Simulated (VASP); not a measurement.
A run of VASP 6.6.1 is set up as follows.

INCAR

```
SYSTEM = Ti
PREC = Accurate
ENCUT = 520
EDIFF = 1E-6
ISMEAR = 0
SIGMA = 0.15
LREAL = .False.
LASPH = .True.
NELM = 150
ALGO = Normal
ISIF = 2
LWAVE = .False.
LCHARG = .True.
ISPIN = 2
MAGMOM = 0.9
LORBIT = 11
NUPDOWN = 0.9
LMAXMIX = 4
GGA = PE
LELF = .True.
LVHAR = .True.
NBANDS = 16
```

The input KPOINTS:

```
Automatic mesh
0
Gamma
  22 22 22
  0 0 0
```

File POSCAR:

```
Ti
1.0
   -1.6277389706      1.6277389706      1.6277389706
    1.6277389706     -1.6277389706      1.6277389706
    1.6277389706      1.6277389706     -1.6277389706
Ti
1
Direct
    0.0000000000      0.0000000000      0.0000000000
```

Potentials or basis: VASP PAW PBE potentials, release 64 (Ti_sv).

Run with:

```console
$ cat potpaw_PBE.64/Ti_sv/POTCAR > POTCAR
$ mpirun -np 1 vasp_std > vasp.out
```

Q: What does it give for the pressure?

A: 1.7 GPa.

Caveat: the total moment is fixed, so each spin has its own Fermi level and the state may be an excited one.

The PBE single point behind this took 54 s of wall time on one MPI rank of Intel Xeon 6975P-C (Granite Rapids). The host was shared with other jobs, which can slow a run.
